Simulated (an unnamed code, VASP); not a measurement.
Co in VASP and in the unnamed code

```
Co
1.0
     2.42715    0.00000    0.00000
    -1.21357    2.10197    0.00000
     0.00000    0.00000    3.91265
Co
2
Direct
  0.33333 0.66667 0.25000
  0.66667 0.33333 0.75000
```

Alike in both runs: task single point; functional r2SCAN; k mesh 15 × 15 × 8; occupations gaussian, width 0.6 eV; no spin polarisation.

|  | VASP | unnamed code |
| --- | --- | --- |
| version | VASP 6.6.1 | unnamed code |
| potentials or method | VASP PAW PBE potentials, release 64 (Co) | plane waves (500 eV) with PAW, scalar-relativistic |
| plane-wave cutoff (eV) | 520 | 500 |
| valence electrons in the cell | 18 | 34 |

VASP gave:

- pressure (GPa): 3.3
- traceless stress, the component that is largest in VASP (GPa): -0.35

**Question.** What did the unnamed code give for the same quantities?

**Answer.** Pressure (GPa): 3.0; traceless stress, the component that is largest in VASP (GPa): -0.32.

VASP's potentials were made for PBE, not for r2SCAN. With one functional, cell and mesh, what is left measures potentials, basis and numerics. VASP's potentials hold 18 valence electrons a cell and the unnamed code's 34, so a difference there can come from the potentials and not from the codes.

Run times:

- unnamed code: 2.5 s of wall time on 2 threads of an AMD EPYC 9R14 (Zen 4), started by `dft run input.yaml --threads 2 --pin off --max-ram 5120MiB --backend cpu --events-out ev --progress --plain --runs-dir out`.

Each time is that of a single run on a host shared with other jobs, which can slow it. A run may also have computed things that aren't shown. The unnamed code was a development build. These times show the scale of the cost.
